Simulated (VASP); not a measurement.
Write the native input for VASP 6.6.1 that does the following.

- Task: relaxation of cell and atoms
- Functional: PBE
- Potentials or basis: VASP PAW PBE potentials, release 64 (Sn_d, Te)
- Cutoff: 500 eV
- k mesh: 5 × 5 × 5
- Occupations: gaussian, width 0.05 eV
- Spin: no spin polarisation
- Dipole correction: no
- Further INCAR settings: ALGO = Normal; EDIFF = 1e-07; IBRION = 2; EDIFFG = -0.03; NSW = 60; ISIF = 3

The structure of Sn3Te lies in POSCAR:

```
Sn3Te
1.0
    4.8656200000      0.0000000000      0.0000000000
    0.0000000000      4.8656200000      0.0000000000
    0.0000000000      0.0000000000      4.8656200000
Sn Te
3 1
Direct
    0.5000000000      0.5000000000      0.0000000000
    0.5000000000      0.0000000000      0.5000000000
    0.0000000000      0.5000000000      0.5000000000
    0.0000000000      0.0000000000      0.0000000000
```

The input as run:

INCAR

```
PREC     = Accurate       # precision mode
ENCUT    = 500            # plane-wave cutoff, eV
EDIFF    = 1E-7           # SCF threshold, eV
ISMEAR   = 0              # smearing method
SIGMA    = 0.05           # smearing width, eV
LREAL    = F              # projectors in reciprocal space
LASPH    = T              # aspherical terms in the spheres
NELM     = 120            # most SCF steps
ALGO     = Normal         # electronic algorithm
ISIF     = 3              # what is computed and relaxed
LWAVE    = F              # write WAVECAR
LCHARG   = F              # write CHGCAR
GGA      = PE             # functional
IBRION   = 2              # ionic algorithm
NSW      = 60             # ionic steps
EDIFFG   = -0.03          # ionic threshold
GGA_COMPAT= F            
NELMIN   = 4
```

KPOINTS

```
Automatic mesh
0
Gamma
  5 5 5
```

Potentials or basis: VASP PAW PBE potentials, release 64 (Sn_d, Te).

Command:

```bash
$ cat potpaw_PBE.64/Sn_d/POTCAR potpaw_PBE.64/Te/POTCAR > POTCAR
$ mpirun -np 1 vasp_std > vasp.out
```

It gave:

```
Relaxed volume                        : 29.43 Å³/atom
Relaxed cell                          : a = 4.901 Å, b = 4.901 Å, c = 4.901 Å, α = 90.00°, β = 90.00°, γ = 90.00°
Space group after relaxing (to 0.1 Å) : Pm-3m (No. 221)
Energy gained by relaxing             : 1.4 meV/atom
Ionic steps                           : 2
Pressure after relaxing               : -0.1 GPa
Band gap on the k mesh                : zero (bands 24 and 25 overlap by 1.96 eV)
```

Caveat: spin-orbit coupling is left out, which moves the levels of the heavy elements.

Run time: 67 s on 1 thread of Intel Xeon 8481C, with other jobs on the host, peak memory 0.22 GiB.
